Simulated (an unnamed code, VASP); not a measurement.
## One calculation of CaF2, two programs

INCAR

```
SYSTEM = CaF2
PREC     = Accurate       ! precision mode
ENCUT    = 600            ! plane-wave cutoff, eV
EDIFF    = 1E-6           ! SCF threshold, eV
ISMEAR   = 0              ! smearing method
SIGMA    = 0.05           ! smearing width, eV
LREAL    = .False.        ! projectors in reciprocal space
LASPH    = .True.         ! aspherical terms in the spheres
NELM     = 120            ! most SCF steps
ALGO     = Normal         ! electronic algorithm
ISIF     = 2              ! what is computed and relaxed
LWAVE    = .False.        ! write WAVECAR
LCHARG   = .True.         ! write CHGCAR
GGA      = PE             ! functional
LELF     = .True.         ! ELF
LVHAR    = .True.       
NBANDS   = 19             ! bands
GGA_COMPAT= .False.
```

File KPOINTS:

```
Automatic mesh
0
Gamma
  6 6 8
  0 0 0
```

The input POSCAR:

```
CaF2
1.0
    3.7470998579      0.0000000000      0.0000000000
    0.0000000000      3.7470998579      0.0000000000
    0.0000000000      0.0000000000      3.1101907869
Ca F
1 2
Direct
    0.0000000000      0.0000000000      0.5000000000
    0.0000000000      0.5000000000      0.0000000000
    0.5000000000      0.0000000000      0.0000000000
```

Input for the unnamed code:

```yaml
crystal:
  lattice:
    - [3.7470998579, 0.0, 0.0]
    - [0.0, 3.7470998579, 0.0]
    - [0.0, 0.0, 3.1101907869]
  atoms:
    - { symbol: Ca, position: [0.0, 0.0, 0.5] }
    - { symbol: F, position: [0.0, 0.5, 0.0] }
    - { symbol: F, position: [0.5, 0.0, 0.0] }
basis:
  ecutwfc: 420
kpoints:
  mp_grid: { grid: [6, 6, 8] }
hamiltonian:
  xc: pbe
scf:
  occupations: { method: gaussian, width: 0.05 }
output:
  forces: true
  stress: true
  eigenvalues: true
```

Change from the starting cell: strain +0.0300 x Voigt [0, 0, 1, 0, 0, 0], atoms carried along.

Alike in both runs: task single point; functional PBE; k mesh 6 × 6 × 8; occupations gaussian, width 0.05 eV; no spin polarisation.

```csv
,VASP,unnamed code
version,VASP 6.6.1,unnamed code
potentials or method,"VASP PAW PBE potentials, release 64 (Ca_sv, F), cutoff 600 eV","scalar-relativistic, plane waves, PAW"
valence electrons in the cell,24,24
```

```csv
,VASP,unnamed code,unnamed code less VASP
gap on the k mesh at the Fermi level (eV),5.05,5.06,+0.010
least direct gap on the mesh (eV),5.62,5.63,+0.009
pressure (GPa),-2.2,-2.2,-0.05
"traceless stress, the component that is largest in VASP (GPa)",-3.71,-3.81,-0.105
```

The functional is the same, so the differences come from potentials, cutoffs and numerics.

Time and hardware:

- unnamed code: 5 s of wall time on 1 thread of an AMD EPYC 7571, started by `dft run input.yaml --threads 1 --pin off --max-ram 2560MiB --backend cpu --events-out ev --progress --plain --runs-dir out`.

Each run was timed once on a shared host, so it is rough. A time includes anything else that the run computed. The unnamed code was a development build.
